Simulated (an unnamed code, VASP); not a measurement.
**Two plane-wave programs on NbSeS**

```
CELL_PARAMETERS angstrom
3.37737 0.00000 0.00000
-1.68868 2.92489 0.00000
0.00000 0.00000 23.98542
ATOMIC_POSITIONS crystal
Nb 0.00000 0.00000 0.25995
S 0.33333 0.66667 0.32281
Se 0.33333 0.66667 0.18761
```

Alike in both runs: task single point; functional PBE; dispersion D3(BJ); k mesh 12 × 12 × 1; occupations gaussian, width 0.1 eV; no spin polarisation.

```csv
,VASP,unnamed code
version,VASP 6.6.1,unnamed code
potentials or method,"VASP PAW PBE potentials, release 64 (Nb_sv, S, Se)","scalar-relativistic, plane waves, PAW"
plane-wave cutoff (eV),400,420
valence electrons in the cell,25,35
```

The unnamed code gave:

| Property | Result |
| --- | --- |
| gap on the k mesh at the Fermi level (eV) | none |
| rms of the force components (eV/Å) | 0.003 |

**Question.** Estimate VASP's values.

**Answer.** gap on the k mesh at the Fermi level (eV): none; rms of the force components (eV/Å): 0.005.

Atom by atom the forces differ by 0.007 eV/Å (rms over components). A gap of «none» marks a metal or a gap that the smearing closes. VASP's potentials hold 25 valence electrons a cell and the unnamed code's 35, so a difference there can come from the potentials and not from the codes.

How long it took:

- unnamed code: 2.7 s of wall time on 1 thread of an AMD EPYC 9R45 (Zen 5), started by `dft run input.yaml --threads 1 --pin off --max-ram 3072MiB --backend cpu --events-out ev --progress --plain --runs-dir out`.

Each run was timed once on a host shared with other jobs, which can slow it. A time includes anything else that the run computed. The unnamed code was a development build.
